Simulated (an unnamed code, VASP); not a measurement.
CsI in VASP and in the unnamed code

INCAR

```
SYSTEM = CsI
PREC = Accurate
ENCUT = 500
EDIFF = 1E-6
ISMEAR = -1
SIGMA = 0.05
LREAL = .FALSE.
LASPH = .TRUE.
NELM = 120
ALGO = Normal
ISIF = 2
LWAVE = .FALSE.
LCHARG = .TRUE.
GGA = RE
IVDW = 13
LELF = .TRUE.
LVHAR = .TRUE.
NBANDS = 15
GGA_COMPAT = .FALSE.
```

Contents of KPOINTS:

```
regular mesh
0
G
  6 6 6
  0 0 0
```

The input POSCAR:

```
CsI
1.0
    4.5360500832      0.0000000000      0.0000000000
    0.0000000000      4.5360500832      0.0000000000
    0.0000000000      0.0000000000      4.5360500832
Cs I
1 1
Direct
    0.0000000000      0.0000000000      0.0000000000
    0.5000000000      0.5000000000      0.5000000000
```

input.yaml

```yaml
crystal:
  lattice:
    - [4.5360500832, 0.0, 0.0]
    - [0.0, 4.5360500832, 0.0]
    - [0.0, 0.0, 4.5360500832]
  atoms:
    - { symbol: Cs, position: [0.0, 0.0, 0.0] }
    - { symbol: I, position: [0.5, 0.5, 0.5] }
hamiltonian:
  xc: revpbe
  pseudopotentials: { kind: paw }
  dispersion: d4
kpoints:
  mp_grid: { grid: [6, 6, 6] }
scf:
  occupations: { method: fermi_dirac, width: 0.05 }
output:
  forces: true
  stress: true
  eigenvalues: true
```

Alike in both runs: task single point; functional revPBE; dispersion D4; k mesh 6 × 6 × 6; occupations fermi-dirac, width 0.05 eV; no spin polarisation.

```csv
,VASP,unnamed code
version,VASP 6.6.1,unnamed code
potentials or method,"VASP PAW PBE potentials, release 64 (Cs_sv, I)",unnamed-code PAW
plane-wave cutoff (eV),500,420
valence electrons in the cell,16,26
```

The unnamed code gave:

| Quantity | Value |
| --- | --- |
| gap on the k mesh at the Fermi level (eV) | 4.18 |
| least direct gap on the mesh (eV) | 4.26 |
| pressure (GPa) | 1.0 |

Task: Which values does VASP return?

Result: gap on the k mesh at the Fermi level (eV): 4.16; least direct gap on the mesh (eV): 4.25; pressure (GPa): 1.1.

VASP's potentials were made for PBE, not for revPBE. VASP's potentials hold 16 valence electrons a cell and the unnamed code's 26, so a difference there can come from the potentials and not from the codes.

Neither program's run includes spin-orbit coupling.

Cost of the runs:

|  | VASP | unnamed code |
| --- | --- | --- |
| wall time | not given | 1 s |
| run on | 1 core | 2 threads |
| processor | Intel Xeon 6975P-C (Granite Rapids) | Arm Neoverse V2 |
| launch command | `mpirun -np 1 vasp_std > vasp.out` | `dft run input.yaml --threads 2 --pin off --max-ram 5120MiB --backend cpu --events-out ev --progress --plain --runs-dir out` |

Each time is that of a single run on a shared host, so it is rough. A time includes anything else that the run computed. The unnamed code was a development build.
